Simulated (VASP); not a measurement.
An input for VASP 6.6.1 (BC31 (a cell with a defect)):

The input INCAR:

```
PREC = Accurate ; ENCUT = 520
ISMEAR = -1 ; SIGMA = 0.01
LREAL = F ; LASPH = T
NELM = 200 ; ALGO = Normal
ISIF = 2 ; LWAVE = T
LCHARG = F ; ISPIN = 2
MAGMOM = 0.01 0.01 0.01 0.01 0.01 0.03 0.03 0.01 0.17 0.03 0.01 0.03 0.01 0.01 0.03 0.03 0 0.01 0 0.01 0.02 0.02 0 0 0.02 0.01 0.02 0 0.02 0.02 0 0.07 ; LORBIT = 11
NUPDOWN = 1.0 ; GGA = PE
EDIFF = 1E-5 ; NBANDS = 90
GGA_COMPAT = F
```

The input KPOINTS:

```
Automatic mesh
0
Gamma
  1 1 1
  0.25 0.25 0.25
```

The input POSCAR:

```
BC31
1.0
   -3.5716218665      3.5716218665      3.5716218665
    3.5716218665     -3.5716218665      3.5716218665
    3.5716218665      3.5716218665     -3.5716218665
C B
31 1
Direct
   -0.0004889202      0.0010166548      0.0012128485
    0.0006124851      0.2516925244      0.7507460729
    0.0015586944      0.5020384768      0.5022365651
    0.0004550282      0.7516137868      0.2506675720
    0.2520228786      0.0031822559      0.7538051230
    0.2501017252      0.2548296207      0.5022360597
    0.2422459312      0.4973537247      0.2439471835
    0.2489658245      0.7516139923      0.0021571350
    0.5005340746      0.0176707427      0.5022396622
    0.5005342504      0.2548279351      0.2518057519
    0.5005338825      0.5020387282      0.0032604871
    0.5005346862      0.7556435989      0.7605263556
    0.7521022448      0.0031811690      0.2537249873
    0.7490451579      0.2516938924      0.0023169057
    0.7509662669      0.5052630947      0.7526681074
    0.7588219761      0.7556400139      0.5022361414
    0.0028373709      0.0022111986      0.7521310455
    0.0000844145      0.2517757912      0.5022365371
   -0.0017692705      0.4999081693      0.2498273007
    0.0009850472      0.7522242902      0.0026868646
    0.2502819247      0.0009334045      0.5022362382
    0.2487456187      0.2495893976      0.2504470605
    0.2481260709      0.4999078875     -0.0000680341
    0.2506388511      0.7523166853      0.7546436451
    0.5005343081      0.0009331989      0.2519825356
    0.5005343361      0.2517752791      0.0017845713
    0.5005342429      0.5013794071      0.7540221151
    0.7504294448      0.0022117982      0.0045395644
    0.7507864276      0.2511840443      0.7524875352
    0.7523230879      0.5013790382      0.5022359841
    0.7529429591      0.7523173889      0.2523415233
    0.5005345484      0.7406943783      0.5022339114
```

Potentials or basis: VASP PAW PBE potentials, release 64 (C, B).

Launch:

```bash
$ cat potpaw_PBE.64/C/POTCAR potpaw_PBE.64/B/POTCAR > POTCAR
$ mpirun -np 1 vasp_std > vasp.out
```

Q: Does this run start?

A: The run stopped without a result. It printed:

OUTCAR:

```text
PREC = Accurate
   ENCUT = 520
   ISMEAR = -1
   LREAL = F
   LASPH = T
   NELM = 200
   ISIF = 2
   ISPIN = 2
   LORBIT = 11
   NUPDOWN = 1.0
[... 93 lines left out ...]
|     E        R     R  R     R  O     O  R     R     ###     ###     ###     |
|     E        R     R  R     R  O     O  R     R     ###     ###     ###     |
|     EEEEE    RRRRRR   RRRRRR   O     O  RRRRRR       #       #       #      |
|     E        R   R    R   R    O     O  R   R                               |
|     E        R    R   R    R   O     O  R    R      ###     ###     ###     |
|     EEEEEEE  R     R  R     R  OOOOOOO  R     R     ###     ###     ###     |
|                                                                             |
|     VERY BAD NEWS! internal error in subroutine INVGRP: inverse of          |
|     rotation matrix was not found (increase SYMPREC) 3                      |
|                                                                             |
|       ---->  I REFUSE TO CONTINUE WITH THIS SICK JOB ... BYE!!! <----       |
|                                                                             |
 -----------------------------------------------------------------------------
```

On the terminal:

```text
POSCAR found type information on POSCAR C B
 POSCAR found :  2 types and      32 ions
[... 29 lines left out ...]

1
```

Timing: the VASP run behind this (32 atoms in its input) lasted 0.7 s of wall time on one MPI rank of Intel Xeon 8481C. The host was shared with other jobs.
